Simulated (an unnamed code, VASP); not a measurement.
Eu: VASP beside the unnamed code

```
CELL_PARAMETERS angstrom
-2.22999 2.22999 2.27550
2.22999 -2.22999 2.27550
2.22999 2.22999 -2.27550
ATOMIC_POSITIONS crystal
Eu 0.00000 0.00000 0.00000
```

Change from the starting cell: x and y stretched by -2 %, z held.

Alike in both runs: task single point; functional PBE; k mesh 13 × 13 × 13; occupations fermi-dirac, width 0.05 eV; collinear spin.

```csv
,VASP,unnamed code
version,VASP 6.6.1,unnamed code
potentials or method,"VASP PAW PBE potentials, release 64 (Eu), cutoff 520 eV","all-electron LAPW, scalar-relativistic"
```

|  | VASP | unnamed code | unnamed code less VASP |
| --- | --- | --- | --- |
| pressure (GPa) | -1.1 | -0.8 | +0.33 |
| net moment per atom (μB) | 7.32 | 7.32 | +0.001 |
| size of the moment on the site where the two differ most (μB) | 6.69 | 7.15 | +0.463 |

Site moments also hang on the region over which each program counts them. The unnamed code ran all-electron here, and VASP with PAW potentials.

Neither program's run includes spin-orbit coupling.
